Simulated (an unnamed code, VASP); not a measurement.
One calculation of TiN, two programs

```xyz
2
Lattice="0.0000 2.1190 2.1190 2.1190 0.0000 2.1190 2.1190 2.1190 0.0000" Properties=species:S:1:pos:R:3 pbc="T T T"
Ti    0.0000    0.0000    0.0000
N     2.1190    2.1190    2.1190
```

Alike in both runs: task relaxation of cell and atoms; functional PBEsol; k mesh 20 × 20 × 20; occupations fermi-dirac, width 0.1 eV; no spin polarisation.

|  | VASP | unnamed code |
| --- | --- | --- |
| version | VASP 6.6.1 | unnamed code |
| potentials or method | VASP PAW PBE potentials, release 64 (Ti_sv, N) | PAW with the unnamed code's default frozen-core files, scalar-relativistic |
| plane-wave cutoff (eV) | 600 | 420 |
| valence electrons in the cell | 17 | 17 |

|  | VASP | unnamed code | unnamed code less VASP |
| --- | --- | --- | --- |
| relaxed volume (Å³/atom) | 9.30 | 9.29 | -0.009 |
| relaxed length of the cell vector where the two differ most in proportion (Å) | 2.974 | 2.973 | -0.0010 |

VASP's potentials were made for PBE, not for PBEsol.

How long it took:

- unnamed code: 18 s of wall time on 1 thread of an Intel Xeon 6975P-C (Granite Rapids), started by `dft run input.yaml --threads 1 --pin off --max-ram 3072MiB --backend cpu --events-out ev --progress --plain --runs-dir out`.

Each run was timed once on a host shared with other jobs, which can slow it. The unnamed code's time covers its whole relaxation, of 6 steps. The unnamed code was a development build.
